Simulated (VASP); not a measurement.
# SiGe3 (P-4m2) in VASP: notebook

Runs on SiGe3. Level: PBE. Tasks: single point.

All numbers are computed with VASP 6.6.1; they aren't measurements. Logs are shortened: lines on timing, memory, paths and dates and some standing lists are left out, and cuts for length are marked.

## 1. The cell of the first run

The structure is tetragonal, space group P-4m2 (No. 115). The conventional cell has a = 3.970 Å, b = 3.970 Å, c = 5.594 Å, α = 90.00°, β = 90.00°, γ = 90.00°. Within 3.2 Å of Si (site symmetry -4m2) lie 4 Ge at 2.41 Å. Ge (site symmetry 2mm) has 2 Si at 2.41 Å and 2 Ge at 2.45 Å within 3.2 Å. Ge (site symmetry -4m2) has 4 Ge at 2.45 Å within 3.2 Å.

## 2. Single point, PBE

INCAR reads:

```
  ALGO = Normal
  EDIFF = 1E-7
  ENCUT = 520
  GGA = PE
  ISIF = 2
  ISMEAR = 0
  LASPH = True
  LCHARG = True
  LELF = True
  LREAL = False
  LVHAR = True
  LWAVE = False
  NBANDS = 31
  NELM = 80
  PREC = Accurate
  SIGMA = 0.01
```

KPOINTS reads:

```
k-points
0
Gamma
  4 4 4
```

POSCAR reads:

```
SiGe3
1.0
    3.9699077038      0.0000000000      0.0000000000
    0.0000000000      3.9699077038      0.0000000000
    0.0000000000      0.0000000000      5.5939547077
Si Ge
1 3
Direct
    0.0000000000      0.0000000000      0.0000000000
    0.0000000000      0.5000000000      0.2442925744
    0.5000000000      0.5000000000      0.5000000000
    0.5000000000      0.0000000000      0.7557074256
```

Potentials or basis: VASP PAW PBE potentials, release 64 (Si, Ge_d).

Command:

```
cat potpaw_PBE.64/Si/POTCAR potpaw_PBE.64/Ge_d/POTCAR > POTCAR
mpirun -np 1 vasp_std > vasp.out
```

OUTCAR:

```text
EDIFF = 1E-7
   ENCUT = 520
   GGA = PE
   ISIF = 2
   ISMEAR = 0
   LASPH = True
   LREAL = False
   NELM = 80
   PREC = Accurate

 ion  position               nearest neighbor table
   1  0.000  0.000  0.000-   2 2.41   4 2.41   2 2.41   4 2.41
   2  0.000  0.500  0.244-   1 2.41   1 2.41   3 2.45   3 2.45
   3  0.500  0.500  0.500-   2 2.45   4 2.45   4 2.45   2 2.45
   4  0.500  0.000  0.756-   1 2.41   1 2.41   3 2.45   3 2.45

  LATTYP: Found a simple tetragonal cell.
 ALAT       =     3.9699077038
 C/A-ratio  =     1.4090893605

  Lattice vectors:

 A1 = (   3.9699077038,   0.0000000000,   0.0000000000)
 A2 = (   0.0000000000,   3.9699077038,   0.0000000000)
 A3 = (   0.0000000000,   0.0000000000,   5.5939547077)

Analysis of symmetry for initial positions (statically):
=====================================================================
 Subroutine PRICEL returns:
 Original cell was already a primitive cell.

 Routine SETGRP: Setting up the symmetry group for a
 simple tetragonal supercell.

 Subroutine GETGRP returns: Found  8 space group operations
 (whereof  8 operations were pure point group operations)
 out of a pool of 16 trial point group operations.

The static configuration has the point symmetry D_2d.

Analysis of symmetry for dynamics (positions and initial velocities):
=====================================================================
 Subroutine PRICEL returns:
 Original cell was already a primitive cell.

 Routine SETGRP: Setting up the symmetry group for a
 simple tetragonal supercell.

 Subroutine GETGRP returns: Found  8 space group operations
 (whereof  8 operations were pure point group operations)
 out of a pool of 16 trial point group operations.

The dynamic configuration has the point symmetry D_2d.

 Subroutine INISYM returns: Found  8 space group operations
 (whereof  8 operations are pure point group operations),
 and found     1 'primitive' translations

----------------------------------------------------------------------------------------

                                     Primitive cell

[... 79 lines left out ...]
   ISTART =      0    job   : 0-new  1-cont  2-samecut
   ICHARG =      2    charge: 1-file 2-atom 10-const
   ISPIN  =      1    spin polarized calculation?
   LNONCOLLINEAR =      F non collinear calculations
   LSORBIT =      F    spin-orbit coupling
   LASPH  =      T    aspherical Exc in radial PAW
   ENCUT  =  520.0 eV  38.22 Ry    6.18 a.u.   7.38  7.38 10.40*2*pi/ulx,y,z
   NELM   =     80;   NELMIN=  2; NELMDL= -5     # of ELM steps
   EDIFF  = 0.1E-06   stopping-criterion for ELM
   LREAL  =      F    real-space projection
   EDIFFG = 0.1E-05   stopping-criterion for IOM
   NSW    =      0    number of steps for IOM
   IBRION =     -1    ionic relax: 0-MD 1-quasi-New 2-CG
   NFREE  =      0    steps in history (QN), initial steepest desc. (CG)
   ISIF   =      2    stress and relaxation
   ISYM   =      2    0-nonsym 1-usesym 2-fastsym
   POTIM  = 0.5000    time-step for ionic-motion
   TEBEG  =    0.0;   TEEND  =   0.0 temperature during run
   PSTRESS=    0.0 pullay stress
   NELECT =      46.0000    total number of electrons
   NUPDOWN=      -1.0000    fix difference up-down
   EMIN   =  10.00;   EMAX   =-10.00  energy-range for DOS
   EFERMI =   0.00;   METHOD = LEGACY
   ISMEAR =     0;   SIGMA  =   0.01  broadening in eV -4-tet -1-fermi 0-gaus
   EFERMI_NEDOS =   21; number of points for ismear=-14 and -15
   IALGO  =     38    algorithm
   IMIX   =      4    mixing-type and parameters
     AMIX     =   0.40;   BMIX     =  1.00
     AMIX_MAG =   1.60;   BMIX_MAG =  1.00
  volume/ion in A,a.u.               =      22.04       148.74
  Fermi-wavevector in a.u.,A,eV,Ry     =   1.317956  2.490575 23.633422  1.737008
  Thomas-Fermi vector in A             =   2.447960
   LORBIT       =      0    0 simple, 1 ext, 2 COOP (PROOUT), +10 PAW based schemes
   GGA     = PE    functional components
   LHFCALC =     F    Hartree Fock is set to
   AEXX    =    0.0000 exact exchange contribution
   IVDW    =     0    specifies the selected vdW correction
   LEPSILON=     F    determine dielectric tensor
   LRPA    =     F    only Hartree local field effects (RPA)
 non-spin polarized calculation
 Gauss-broadening in eV      SIGMA  =   0.01
  energy-cutoff  :      520.00
  volume of cell :       88.16
 maximum number of plane-waves:      2405
 NGX is ok and might be reduce to    30
   NGX = 15   NGY = 15   NGZ = 21

 number of electron      46.0000007 magnetization

 Free energy of the ion-electron system (eV)
  ---------------------------------------------------
  ext. energy  EPLUGINS =         0.00000000
  ---------------------------------------------------
  free energy    TOTEN  =       -18.72219441 eV

  energy without entropy =      -18.72219441  energy(sigma->0) =      -18.72219441

 E-fermi :   5.2534     XC(G=0):  -9.7881

 val. band max:        5.1690450157   @ k =   0.0000   0.0000   0.0000
 cond. band min:       5.4575145928   @ k =   0.5000   0.0000   0.5000
 fundamental gap:      0.2884695772
 Fermi energy:         5.2534298415

 k-point     1 :       0.0000    0.0000    0.0000
  band No.  band energies     occupation
      1     -19.5192      2.00000
      2     -19.5192      2.00000
      3     -19.4664      2.00000
      4     -19.4568      2.00000
      5     -19.4176      2.00000
      6     -19.3403      2.00000
[... 601 lines left out ...]
     30       9.9336      0.00000
     31      10.0076      0.00000

------------------------ aborting loop because EDIFF is reached ----------------------------------------

  FORCE on cell =-STRESS in cart. coord.  units (eV):
  Direction    XX          YY          ZZ          XY          YZ          ZX
  --------------------------------------------------------------------------------------
  -------------------------------------------------------------------------------------
  Total        1.6621114      1.6621114      0.9631395      0.0000000      0.0000000      0.0000000
  in kB       30.2058415     30.2058415     17.5033035      0.0000000      0.0000000      0.0000000
  external PRESSURE =      25.9716622 kB  Pullay stress =       0.0000000 kB

 VOLUME and BASIS-vectors are now :
 -----------------------------------------------------------------------------
  energy-cutoff  :      520.00
  volume of cell :       88.16
      direct lattice vectors                 reciprocal lattice vectors
     3.969907704  0.000000000  0.000000000     0.251895025  0.000000000  0.000000000
     0.000000000  3.969907704  0.000000000     0.000000000  0.251895025  0.000000000
     0.000000000  0.000000000  5.593954708     0.000000000  0.000000000  0.178764408

 POSITION                                       TOTAL-FORCE (eV/Angst)
 -----------------------------------------------------------------------------------
      0.00000      0.00000      0.00000         0.000000      0.000000      0.000000
      0.00000      1.98495      1.36656         0.000000      0.000000     -0.085415
      1.98495      1.98495      2.79698         0.000000     -0.000000      0.000000
      1.98495      0.00000      4.22739         0.000000      0.000000      0.085415
 -----------------------------------------------------------------------------------
    total drift:                                0.000000      0.000000      0.000000

  FREE ENERGIE OF THE ION-ELECTRON SYSTEM (eV)
  ---------------------------------------------------
  free  energy   TOTEN  =       -18.7221944101 eV

  energy  without entropy=      -18.7221944101  energy(sigma->0) =      -18.72219441
```

Run time: 24 s. Hardware: 1 thread of Intel Xeon 6975P-C (Granite Rapids), shared host; peak memory 0.19 GiB.

What came out:

```yaml
Free_energy: -18.7222 eV
Pressure: 2.6 GPa
Largest_force: 0.085 eV/Å
Band_gap_on_the_k_mesh: 0.29 eV, indirect (least direct gap 0.66 eV)
```

Forces in eV/Å, atoms in the order of the input:
```
Si   0.000  0.000  0.000
Ge   0.000  0.000 -0.085
Ge   0.000  0.000  0.000
Ge   0.000  0.000  0.085
```

## 3. Single point, PBE

This run uses another cell than the first one, of 22.85 Å³/atom, 1.037 times its volume.

INCAR reads:

```
SYSTEM = SiGe3
  ALGO = Normal
  EDIFF = 1E-6
  ENCUT = 520
  GGA = PE
  ISIF = 2
  ISMEAR = -1
  LASPH = .True.
  LCHARG = .True.
  LELF = .True.
  LREAL = .False.
  LVHAR = .True.
  LWAVE = .False.
  NBANDS = 31
  NELM = 80
  PREC = Accurate
  SIGMA = 0.02
```

KPOINTS reads:

```
k-points
0
Gamma
  6 6 4
  0 0 0
```

POSCAR reads:

```
SiGe3
1.0
    4.0190301939      0.0000000000      0.0000000000
    0.0000000000      4.0190301939      0.0000000000
    0.0000000000      0.0000000000      5.6578734335
Si Ge
1 3
Direct
    0.0000000000      0.0000000000      0.0000000000
    0.0000000000      0.5000000000      0.2435039932
    0.5000000000      0.5000000000      0.5000000000
    0.5000000000      0.0000000000      0.7564960068
```

Potentials or basis: VASP PAW PBE potentials, release 64 (Si, Ge_d).

Command:

```
cat potpaw_PBE.64/Si/POTCAR potpaw_PBE.64/Ge_d/POTCAR > POTCAR
mpirun -np 1 vasp_std > vasp.out
```

OUTCAR:

```text
SYSTEM = SiGe3
   EDIFF = 1E-6
   ENCUT = 520
   GGA = PE
   ISIF = 2
   ISMEAR = -1
   LASPH = .True.
   LREAL = .False.
   NELM = 80
   PREC = Accurate

 ion  position               nearest neighbor table
   1  0.000  0.000  0.000-   2 2.44   4 2.44   2 2.44   4 2.44
   2  0.000  0.500  0.244-   1 2.44   1 2.44   3 2.48   3 2.48
   3  0.500  0.500  0.500-   2 2.48   4 2.48   4 2.48   2 2.48
   4  0.500  0.000  0.756-   1 2.44   1 2.44   3 2.48   3 2.48

  LATTYP: Found a simple tetragonal cell.
 ALAT       =     4.0190301939
 C/A-ratio  =     1.4077708205

[... 1005 lines left out ...]
     31      12.1708      0.00000

 [... further k-points ...]
[... 5 lines left out ...]
  --------------------------------------------------------------------------------------
  -------------------------------------------------------------------------------------
  Total       -0.0168970     -0.0168970     -0.0145147      0.0000000      0.0000000      0.0000000
  in kB       -0.2962266     -0.2962266     -0.2544614      0.0000000      0.0000000      0.0000000
  external PRESSURE =      -0.2823049 kB  Pullay stress =       0.0000000 kB

 VOLUME and BASIS-vectors are now :
 -----------------------------------------------------------------------------
  energy-cutoff  :      520.00
  volume of cell :       91.39
      direct lattice vectors                 reciprocal lattice vectors
     4.019030194  0.000000000  0.000000000     0.248816245  0.000000000  0.000000000
     0.000000000  4.019030194  0.000000000     0.000000000  0.248816245  0.000000000
     0.000000000  0.000000000  5.657873433     0.000000000  0.000000000  0.176744852

 POSITION                                       TOTAL-FORCE (eV/Angst)
 -----------------------------------------------------------------------------------
      0.00000      0.00000      0.00000         0.000000     -0.000000      0.000000
      0.00000      2.00952      1.37771        -0.000000     -0.000000     -0.003630
      2.00952      2.00952      2.82894        -0.000000      0.000000      0.000000
      2.00952      0.00000      4.28016        -0.000000     -0.000000      0.003630
 -----------------------------------------------------------------------------------
    total drift:                                0.000000      0.000000     -0.000000

  FREE ENERGIE OF THE ION-ELECTRON SYSTEM (eV)
  ---------------------------------------------------
  free  energy   TOTEN  =       -18.8885985200 eV

  energy  without entropy=      -18.8885261878  energy(sigma->0) =      -18.88856235
```

OSZICAR:

```text
N       E                     dE             d eps       ncg     rms          rms(c)
DAV:   1     0.400011422841E+03    0.40001E+03   -0.22635E+04  2174   0.364E+03
DAV:   2     0.504170254531E+02   -0.34959E+03   -0.33459E+03  1860   0.803E+02
DAV:   3    -0.155325440377E+02   -0.65950E+02   -0.64930E+02  2176   0.191E+02
DAV:   4    -0.190001710896E+02   -0.34676E+01   -0.34624E+01  2199   0.504E+01
DAV:   5    -0.190749217744E+02   -0.74751E-01   -0.74746E-01  2143   0.845E+00    0.487E+00
DAV:   6    -0.189485023793E+02    0.12642E+00   -0.69834E-02  2436   0.278E+00    0.290E+00
DAV:   7    -0.188848782418E+02    0.63624E-01   -0.12396E-01  1993   0.286E+00    0.213E-01
DAV:   8    -0.188874235471E+02   -0.25453E-02   -0.13777E-02  2425   0.172E+00    0.123E-01
DAV:   9    -0.188883391134E+02   -0.91557E-03   -0.13476E-03  2093   0.101E+00    0.570E-02
DAV:  10    -0.188885559465E+02   -0.21683E-03   -0.25407E-04  2402   0.303E-01    0.249E-02
DAV:  11    -0.188885941053E+02   -0.38159E-04   -0.63528E-05  2538   0.134E-01    0.732E-03
DAV:  12    -0.188885982284E+02   -0.41230E-05   -0.21206E-05  2348   0.395E-02    0.169E-03
DAV:  13    -0.188885985200E+02   -0.29166E-06   -0.14795E-06  1536   0.279E-02
   1 F= -.18888599E+02 E0= -.18888562E+02  d E =-.723322E-04
```

stdout:

```text
POSCAR found type information on POSCAR SiGe
 POSCAR found :  2 types and       4 ions
 scaLAPACK will be used
 LDA part: xc-table for (Slater+PW92), standard interpolation
 POSCAR, INCAR and KPOINTS ok, starting setup
 FFT: planning ... GRIDC
 FFT: planning ... GRID_SOFT
 FFT: planning ... GRID
 WAVECAR not read
 entering main loop
```

Run time: 32 s. Hardware: 1 thread of Intel Xeon 6975P-C (Granite Rapids), shared host; peak memory 0.22 GiB.

What came out:

```yaml
Free_energy: -18.8886 eV
Pressure: 0.0 GPa
Largest_force: 0.004 eV/Å
Band_gap_on_the_k_mesh: 0.18 eV, indirect (least direct gap 0.43 eV)
```

Forces on the atoms (eV/Å):
```
Si   0.000  0.000  0.000
Ge   0.000  0.000 -0.004
Ge   0.000  0.000  0.000
Ge   0.000  0.000  0.004
```

## 4. Single point, PBE

INCAR reads:

```
  PREC = Accurate
  ENCUT = 520
  EDIFF = 1E-7
  ISMEAR = -1
  SIGMA = 0.02
  LREAL = F
  LASPH = T
  NELM = 60
  ALGO = Normal
  ISIF = 2
  LWAVE = F
  LCHARG = F
  GGA = PE
  NBANDS = 31
```

KPOINTS reads:

```
Automatic mesh
0
Gamma
  6 6 6
```

POSCAR reads:

```
SiGe3
1.0
    3.9699077038      0.0000000000      0.0000000000
    0.0000000000      3.9699077038      0.0000000000
    0.0000000000      0.0000000000      5.5939547077
Si Ge
1 3
Direct
    0.0000000000      0.0000000000      0.0000000000
    0.0000000000      0.5000000000      0.2442925744
    0.5000000000      0.5000000000      0.5000000000
    0.5000000000      0.0000000000      0.7557074256
```

Command:

```
cat potpaw_PBE.64/Si/POTCAR potpaw_PBE.64/Ge_d/POTCAR > POTCAR
mpirun -np 1 vasp_std > vasp.out
```

It took 42 s on 1 thread of Intel Xeon 6975P-C (Granite Rapids), shared host; peak memory 0.23 GiB.

It converged, with:

```yaml
Free_energy: -18.8641 eV
Pressure: 2.6 GPa
Largest_force: 0.070 eV/Å
Band_gap_on_the_k_mesh: 0.29 eV, indirect (least direct gap 0.67 eV)
```

Forces in eV/Å, atoms in the order of the input:
```
Si   0.000  0.000  0.000
Ge   0.000  0.000 -0.070
Ge   0.000  0.000  0.000
Ge   0.000  0.000  0.070
```

Levels at points of the mesh, in eV from the valence-band top:
```csv
k point,band 21,band 22,band 23,band 24,band 25,band 26
"(0.00, 0.00, 0.00)",-0.04,0.00,0.00,0.67,0.69,0.96
"(0.50, 0.00, 0.00)",-3.76,-1.63,-1.33,1.94,2.26,4.64
"(0.50, 0.50, 0.00)",-3.00,-3.00,-2.93,0.52,0.70,0.70
"(0.00, 0.00, 0.50)",-2.15,-1.87,-1.87,0.82,1.22,2.86
"(0.50, 0.00, 0.50)",-1.36,-1.31,-1.20,0.29,0.74,3.43
"(0.50, 0.50, 0.50)",-3.87,-3.86,-3.86,4.31,4.31,4.52
```

## 5. Overview

```tsv
cell	k mesh	smearing	gap on the mesh (eV)	pressure (GPa)	largest force (eV/Å)
a = 3.970, b = 3.970, c = 5.594 Å, 4 atoms	4 × 4 × 4	gaussian 0.01 eV	0.29	2.6	0.09
a = 4.019, b = 4.019, c = 5.658 Å, 4 atoms	6 × 6 × 4	fermi-dirac 0.02 eV	0.18	0.0	-
a = 3.970, b = 3.970, c = 5.594 Å, 4 atoms	6 × 6 × 6	fermi-dirac 0.02 eV	0.29	2.6	0.07
```

Alike in all rows: task single point; level PBE; potentials or basis VASP PAW PBE potentials, release 64 (Si, Ge_d); no spin polarisation; cutoff (eV) 520.

Total energies depend on the potentials used, so only differences within one code and one set of settings carry meaning.
